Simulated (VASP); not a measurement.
# Na (Im-3m) in VASP: notebook

Na is run at these levels: PBE; tasks: single point, relaxation of volume and atoms at fixed shape.

All numbers are computed with VASP 6.6.1; they aren't measurements. Logs are shortened: lines on timing, memory, paths and dates and some standing lists are left out, and cuts for length are marked.

## 1. The cell of the first run

The structure is cubic, space group Im-3m (No. 229). Conventional cell: a = 4.191 Å, b = 4.191 Å, c = 4.191 Å, α = 90.00°, β = 90.00°, γ = 90.00°. Na (site symmetry m-3m) has 14 Na at 3.63 to 4.19 Å within 4.8 Å.

## 2. Single point, PBE

INCAR reads:

```
ALGO = Normal
EDIFF = 1E-6
ENCUT = 500
GGA = PE
GGA_COMPAT = False
ISIF = 2
ISMEAR = 1
LASPH = True
LCHARG = False
LREAL = False
LWAVE = False
NBANDS = 10
NELM = 120
PREC = Accurate
SIGMA = 0.1
```

KPOINTS reads:

```
k-points
0
Gamma
  7 7 7
```

POSCAR reads:

```
Na
1.0
   -2.0955491080      2.0955491080      2.0955491080
    2.0955491080     -2.0955491080      2.0955491080
    2.0955491080      2.0955491080     -2.0955491080
Na
1
Direct
    0.0000000000      0.0000000000      0.0000000000
```

Potentials or basis: VASP PAW PBE potentials, release 64 (Na_pv).

Run with:

```console
$ cat potpaw_PBE.64/Na_pv/POTCAR > POTCAR
$ mpirun -np 1 vasp_std > vasp.out
```

OUTCAR:

```text
EDIFF = 1E-6
   ENCUT = 500
   GGA = PE
   ISIF = 2
   ISMEAR = 1
   LASPH = True
   LREAL = False
   NELM = 120
   PREC = Accurate

 ion  position               nearest neighbor table
   1  0.000  0.000  0.000-

  LATTYP: Found a body centered cubic cell.
 ALAT       =     4.1910982160

  Lattice vectors:

 A1 = (  -2.0955491080,   2.0955491080,   2.0955491080)
 A2 = (   2.0955491080,  -2.0955491080,   2.0955491080)
 A3 = (   2.0955491080,   2.0955491080,  -2.0955491080)

Analysis of symmetry for initial positions (statically):
=====================================================================
 Subroutine PRICEL returns:
 Original cell was already a primitive cell.

 Routine SETGRP: Setting up the symmetry group for a
 body centered cubic supercell.

 Subroutine GETGRP returns: Found 48 space group operations
 (whereof 48 operations were pure point group operations)
 out of a pool of 48 trial point group operations.

The static configuration has the point symmetry O_h .

Analysis of symmetry for dynamics (positions and initial velocities):
=====================================================================
 Subroutine PRICEL returns:
 Original cell was already a primitive cell.

 Routine SETGRP: Setting up the symmetry group for a
 body centered cubic supercell.

 Subroutine GETGRP returns: Found 48 space group operations
 (whereof 48 operations were pure point group operations)
 out of a pool of 48 trial point group operations.

The dynamic configuration has the point symmetry O_h .

 Subroutine INISYM returns: Found 48 space group operations
 (whereof 48 operations are pure point group operations),
 and found     1 'primitive' translations

----------------------------------------------------------------------------------------

                                     Primitive cell

  volume of cell :      36.8090

  direct lattice vectors                    reciprocal lattice vectors
    -2.095549108  2.095549108  2.095549108     0.000000000  0.238600946  0.238600946
     2.095549108 -2.095549108  2.095549108     0.238600946  0.000000000  0.238600946
     2.095549108  2.095549108 -2.095549108     0.238600946  0.238600946  0.000000000

  length of vectors
     3.629597525  3.629597525  3.629597525     0.337432694  0.337432694  0.337432694

  position of ions in fractional coordinates (direct lattice)
[... 74 lines left out ...]
   EDIFFG = 0.1E-04   stopping-criterion for IOM
   NSW    =      0    number of steps for IOM
   IBRION =     -1    ionic relax: 0-MD 1-quasi-New 2-CG
   NFREE  =      0    steps in history (QN), initial steepest desc. (CG)
   ISIF   =      2    stress and relaxation
   ISYM   =      2    0-nonsym 1-usesym 2-fastsym
   POTIM  = 0.5000    time-step for ionic-motion
   TEBEG  =    0.0;   TEEND  =   0.0 temperature during run
   PSTRESS=    0.0 pullay stress
   NELECT =       7.0000    total number of electrons
   NUPDOWN=      -1.0000    fix difference up-down
   EMIN   =  10.00;   EMAX   =-10.00  energy-range for DOS
   EFERMI =   0.00;   METHOD = LEGACY
   ISMEAR =     1;   SIGMA  =   0.10  broadening in eV -4-tet -1-fermi 0-gaus
   EFERMI_NEDOS =   21; number of points for ismear=-14 and -15
   IALGO  =     38    algorithm
   IMIX   =      4    mixing-type and parameters
     AMIX     =   0.40;   BMIX     =  1.00
     AMIX_MAG =   1.60;   BMIX_MAG =  1.00
  volume/ion in A,a.u.               =      36.81       248.40
  Fermi-wavevector in a.u.,A,eV,Ry     =   0.941434  1.779051 12.058805  0.886297
  Thomas-Fermi vector in A             =   2.068944
   LORBIT       =      0    0 simple, 1 ext, 2 COOP (PROOUT), +10 PAW based schemes
   GGA     = PE    functional components
   LHFCALC =     F    Hartree Fock is set to
   AEXX    =    0.0000 exact exchange contribution
   IVDW    =     0    specifies the selected vdW correction
   LEPSILON=     F    determine dielectric tensor
   LRPA    =     F    only Hartree local field effects (RPA)
 non-spin polarized calculation
 Methfessel and Paxton  Order N= 1 SIGMA  =   0.10
  energy-cutoff  :      500.00
  volume of cell :       36.81
 maximum number of plane-waves:       959
   NGX = 13   NGY = 13   NGZ = 13

 number of electron       7.0000003 magnetization

 Free energy of the ion-electron system (eV)
  ---------------------------------------------------
  ext. energy  EPLUGINS =         0.00000000
  ---------------------------------------------------
  free energy    TOTEN  =        -1.31170386 eV

  energy without entropy =       -1.31033014  energy(sigma->0) =       -1.31124595

 E-fermi :   0.2587     XC(G=0):  -6.5209

 val. band max:        0.2137985053   @ k =  -0.2857   0.4286   0.1429
 cond. band min:       0.5487588716   @ k =  -0.4286   0.4286   0.1429
 fundamental gap:      0.3349603663
 Fermi energy:         0.2586869222

 k-point     1 :       0.0000    0.0000    0.0000
  band No.  band energies     occupation
      1     -24.5467      2.00000
      2     -24.5467      2.00000
      3     -24.5467      2.00000
      4      -2.9438      2.00000
      5      12.1278      0.00000
      6      12.1278      0.00000
      7      12.1278      0.00000
      8      13.1324      0.00000
      9      13.1324      0.00000
     10      13.6921      0.00000
[... 235 lines left out ...]
 k-point    20 :      -0.4286    0.4286    0.4286
  band No.  band energies     occupation
      1     -24.5728      2.00000
      2     -24.5717      2.00000
      3     -24.5717      2.00000
      4       3.1664      0.00000
      5       5.0544      0.00000
      6       5.4215      0.00000
      7       5.4215      0.00000
      8       6.5757      0.00000
      9       8.9750      0.00000
     10      18.2659      0.00000

------------------------ aborting loop because EDIFF is reached ----------------------------------------

  FORCE on cell =-STRESS in cart. coord.  units (eV):
  Direction    XX          YY          ZZ          XY          YZ          ZX
  --------------------------------------------------------------------------------------
  -------------------------------------------------------------------------------------
  Total       -0.0030656     -0.0030656     -0.0030656      0.0000000      0.0000000     -0.0000000
  in kB       -0.1334337     -0.1334337     -0.1334337      0.0000000      0.0000000     -0.0000000
  external PRESSURE =      -0.1334337 kB  Pullay stress =       0.0000000 kB

 VOLUME and BASIS-vectors are now :
 -----------------------------------------------------------------------------
  energy-cutoff  :      500.00
  volume of cell :       36.81
      direct lattice vectors                 reciprocal lattice vectors
    -2.095549108  2.095549108  2.095549108     0.000000000  0.238600946  0.238600946
     2.095549108 -2.095549108  2.095549108     0.238600946  0.000000000  0.238600946
     2.095549108  2.095549108 -2.095549108     0.238600946  0.238600946  0.000000000

 POSITION                                       TOTAL-FORCE (eV/Angst)
 -----------------------------------------------------------------------------------
      0.00000      0.00000      0.00000         0.000000      0.000000     -0.000000
 -----------------------------------------------------------------------------------
    total drift:                               -0.000000     -0.000000     -0.000000

  FREE ENERGIE OF THE ION-ELECTRON SYSTEM (eV)
  ---------------------------------------------------
  free  energy   TOTEN  =        -1.3117038635 eV

  energy  without entropy=       -1.3103301365  energy(sigma->0) =       -1.31124595
```

stdout:

```text
POSCAR found type information on POSCAR Na
 POSCAR found :  1 types and       1 ions
 scaLAPACK will be used
 LDA part: xc-table for (Slater+PW92), standard interpolation
 POSCAR, INCAR and KPOINTS ok, starting setup
 FFT: planning ... GRIDC
 FFT: planning ... GRID_SOFT
 FFT: planning ... GRID
 WAVECAR not read
 entering main loop
```

Run time: 12 s. Hardware: 1 thread of Intel Xeon 8259CL, shared host; peak memory 0.14 GiB.

Results:

```yaml
Free_energy: -1.3117 eV
Pressure: 0.0 GPa
Band_gap_on_the_k_mesh: zero (an odd number of electrons rules out a gap without spin polarisation)
```

## 3. Relaxation of volume and atoms at fixed shape, PBE

This run uses another cell than the first one, of 39.26 Å³/atom.

INCAR reads:

```
PREC     = Accurate       # precision mode
ENCUT    = 500            # plane-wave cutoff, eV
EDIFF    = 1E-7           # SCF threshold, eV
ISMEAR   = 1              # smearing method
SIGMA    = 0.1            # smearing width, eV
LREAL    = False          # projectors in reciprocal space
LASPH    = True           # aspherical terms in the spheres
NELM     = 120            # most SCF steps
ALGO     = Normal         # electronic algorithm
ISIF     = 8              # what is computed and relaxed
LWAVE    = False          # write WAVECAR
LCHARG   = False          # write CHGCAR
GGA      = PE             # functional
IBRION   = 2              # ionic algorithm
NSW      = 80             # ionic steps
EDIFFG   = -0.01          # ionic threshold
GGA_COMPAT= False        
NELMIN   = 4
```

KPOINTS reads:

```
regular mesh
0
Gamma
  7 7 7
```

POSCAR reads:

```
Na
1.0
   -2.1410000000      2.1410000000      2.1410000000
    2.1410000000     -2.1410000000      2.1410000000
    2.1410000000      2.1410000000     -2.1410000000
Na
1
Direct
    0.0000000000      0.0000000000      0.0000000000
```

Potentials or basis: VASP PAW PBE potentials, release 64 (Na_pv).

Run with:

```console
$ cat potpaw_PBE.64/Na_pv/POTCAR > POTCAR
$ mpirun -np 1 vasp_std > vasp.out
```

Wall time 25 s (1 thread of Intel Xeon 8259CL, shared host); peak memory 0.14 GiB.

It converged, with:

- Free energy: -1.3120 eV
- Relaxed volume: 36.82 Å³/atom
- Relaxed cell: a = 3.630 Å, b = 3.630 Å, c = 3.630 Å, α = 109.47°, β = 109.47°, γ = 109.47°
- Space group after relaxing (to 0.1 Å): Im-3m (No. 229)
- Energy gained by relaxing: 3.3 meV/atom
- Ionic steps: 3
- Pressure after relaxing: 0.0 GPa
- Band gap on the k mesh: zero (an odd number of electrons rules out a gap without spin polarisation)

The path:
```csv
step,energy change (eV),largest force (eV/Å),pressure (GPa),volume (Å³)
1,0.0000,0.0000,-0.45,39.26
2,-0.0015,0.0000,-0.34,38.64
3,-0.0033,0.0000,0.01,36.82
```

Final structure:
```xyz
1
Lattice="-2.0959 2.0959 2.0959 2.0959 -2.0959 2.0959 2.0959 2.0959 -2.0959" Properties=species:S:1:pos:R:3 pbc="T T T"
Na    0.0000    0.0000    0.0000
```

Levels at points of the mesh, in eV from the Fermi level:
```
           k point  band 1  band 2  band 3  band 4  band 5  band 6  band 7
(0.00, 0.00, 0.00)  -24.81  -24.81  -24.81   -3.20   11.87   11.87   11.87
```
